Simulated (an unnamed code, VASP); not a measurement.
AgBr in VASP and in the unnamed code

The input POSCAR:

```
AgBr
1.0
    4.0921162106      0.0000000000      0.0414619171
    0.0000000000      4.0919047452      0.0000000000
   -0.0576709922      0.0000000000      5.7835259946
Ag Br
2 2
Direct
    0.7499714259      0.7500000000      0.7499778862
    0.2500285741      0.2500000000      0.2500221138
    0.2499845032      0.2500000000      0.7500035515
    0.7500154968      0.7500000000      0.2499964485
```

Contents of INCAR.step1:

```
SYSTEM = AgBr
PREC = Accurate ; ENCUT = 440
EDIFF = 1E-5 ; ISMEAR = 0
SIGMA = 0.01 ; LREAL = .FALSE.
LASPH = .TRUE. ; NELM = 120
ALGO = Normal ; ISIF = 2
LWAVE = .TRUE. ; LCHARG = .FALSE.
NBANDS = 26 ; GGA = PE
GGA_COMPAT = .FALSE. ; KPAR = 4
```

The input INCAR.step2:

```
SYSTEM = AgBr
PREC = Accurate ; ENCUT = 440
EDIFF = 1E-6 ; ISMEAR = 0
SIGMA = 0.01 ; LREAL = .FALSE.
LASPH = .TRUE. ; NELM = 120
ALGO = Normal ; ISIF = 2
LWAVE = .FALSE. ; LCHARG = .FALSE.
METAGGA = R2SCAN ; LHFCALC = .TRUE.
AEXX = 0.1 ; LMIXTAU = .TRUE.
PRECFOCK = Normal ; NBANDS = 26
ISTART = 1 ; GGA_COMPAT = .FALSE.
KPAR = 4
```

The input KPOINTS:

```
Automatic mesh
0
G
  4 4 4
  0 0 0
```

Input for the unnamed code:

```yaml
crystal:
  lattice:
    - [4.0921162106, 0.0, 0.0414619171]
    - [0.0, 4.0919047452, 0.0]
    - [-0.0576709922, 0.0, 5.7835259946]
  atoms:
    - { symbol: Ag, position: [0.7499714259, 0.75, 0.7499778862] }
    - { symbol: Ag, position: [0.2500285741, 0.25, 0.2500221138] }
    - { symbol: Br, position: [0.2499845032, 0.25, 0.7500035515] }
    - { symbol: Br, position: [0.7500154968, 0.75, 0.2499964485] }
kpoints:
  mp_grid: { grid: [4, 4, 4] }
  band_path:
    path:
      - [0.0, 0.0, 0.0]
      - [0.5000257513, 0.4999742487, 0.0001134483]
      - [0.5000257513, 0.4999742487, 0.5001134419]
      - [0.5000257513, 0.0, 0.5001134419]
      - [0.2497264873, 0.0, 1.0000566463]
      - [0.7503250153, 0.0, 0.0001702375]
      - [0.7503250153, 0.2497007655, 0.0001702375]
      - [0.2497264873, 0.2497007655, 1.0000566463]
    npoints: 1
hamiltonian:
  xc: r2scanh
scf:
  occupations: { method: fixed }
  n_extra_bands: 5
output:
  forces: true
  stress: true
  eigenvalues: true
```

Alike in both runs: task single point; functional r2SCANh; k mesh 4 × 4 × 4; no spin polarisation.

|  | VASP | unnamed code |
| --- | --- | --- |
| version | VASP 6.6.1 | unnamed code |
| potentials or method | VASP PAW PBE potentials, release 64 (Ag, Br) | plane waves, PAW |
| plane-wave cutoff (eV) | 440 | 500 |
| occupations | gaussian, width 0.01 eV | fixed |
| valence electrons in the cell | 36 | 52 |

VASP gave:

* gap on the k mesh at the Fermi level (eV): 1.97
* pressure (GPa): 0.0
* traceless stress, the component that is largest in VASP (GPa): -0.11

Estimate the unnamed code's values.

gap on the k mesh at the Fermi level (eV): 2.01; pressure (GPa): 0.1; traceless stress, the component that is largest in VASP (GPa): -0.11.

VASP's potentials were made for PBE, not for r2SCANh. VASP's potentials hold 36 valence electrons a cell and the unnamed code's 52, so a difference there can come from the potentials and not from the codes. The unnamed code's warnings: stress exchange threshold loose, stress scf threshold loose.

Run times:

- unnamed code: 8.1 min of wall time on 2 threads of an Arm Neoverse N1, started by `dft run input.yaml --threads 2 --pin off --max-ram 2211MiB --backend cpu --events-out ev --progress --plain --runs-dir out`.

Each time is that of a single run on a host shared with other jobs, which can slow it. A time includes anything else that the run computed. The unnamed code was a development build.
